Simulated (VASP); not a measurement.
Li2Rh: relaxation of shape and atoms at fixed volume with PBE

Crystal: Li2Rh.

```
Li Rh
1.0
     2.76790    0.00000    0.00000
    -1.38395    2.39707    0.00000
     0.00000    0.00000    7.05734
Li Rh
2 1
Direct
  0.33333 0.66667 0.29727
  0.66667 0.33333 0.70273
  0.00000 0.00000 0.00000
```

```yaml
Program: VASP 6.6.1
Task: relaxation of shape and atoms at fixed volume
Functional: PBE
Potentials_or_basis: VASP PAW PBE potentials, release 64 (Li_sv, Rh_pv)
Cutoff: 600 eV
k_mesh: 18 × 18 × 8
Occupations: gaussian, width 0.1 eV
Spin: no spin polarisation
Dipole_correction: no
Further_INCAR_settings: ALGO = Fast; EDIFF = 1e-07; IBRION = 2; EDIFFG = -0.01; NSW = 50; ISIF = 4
```

| Item | Value |
| --- | --- |
| Energy gained by relaxing | 0.9 meV/atom |
| Ionic steps | 6 |
| Pressure after relaxing | -2.7 GPa |
| Band gap on the k mesh | zero (an odd number of electrons rules out a gap without spin polarisation) |

Step by step:
| step | energy change (eV) | largest force (eV/Å) | pressure (GPa) | volume (Å³) |
| --- | --- | --- | --- | --- |
| 1 | 0.0000 | 0.0798 | -3.29 | 46.82 |
| 2 | -0.0008 | 0.0703 | -3.24 | 46.82 |
| 3 | -0.0021 | 0.0422 | -2.95 | 46.82 |
| 4 | -0.0022 | 0.0299 | -2.81 | 46.82 |
| 5 | -0.0026 | 0.0105 | -2.74 | 46.82 |
| 6 | -0.0027 | 0.0005 | -2.71 | 46.82 |

Final structure:
```yaml
crystal:
  lattice:
    - [2.76076, 0.00000, 0.00000]
    - [-1.38038, 2.39089, 0.00000]
    - [0.00000, 0.00000, 7.09389]
  atoms:
    - { symbol: Li, position: [0.33333, 0.66667, 0.29323] }
    - { symbol: Li, position: [0.66667, 0.33333, 0.70677] }
    - { symbol: Rh, position: [0.00000, 0.00000, 0.00000] }
```

Levels at points of the mesh, in eV from the Fermi level:
```tsv
k point	band 8	band 9	band 10	band 11	band 12	band 13
(0.00, 0.00, 0.00)	-1.78	-1.78	-1.44	-1.06	0.13	0.13
(0.50, 0.00, 0.00)	-1.53	-0.50	0.95	1.22	2.41	2.78
(0.00, 0.00, 0.50)	-2.80	-1.78	-1.78	0.13	0.13	0.48
(0.50, 0.00, 0.50)	-1.43	-0.50	0.59	1.22	2.40	2.89
```

Run time: 9.2 min on 1 thread of Intel(R) Xeon(R) 6975P-C (Granite Rapids), with other jobs on the host, peak memory 0.35 GiB.

Caveat: the cutoff is under 1.25 times the usual one of these potentials, so pressure, stress and relaxed cells hold a basis-set (Pulay) error.
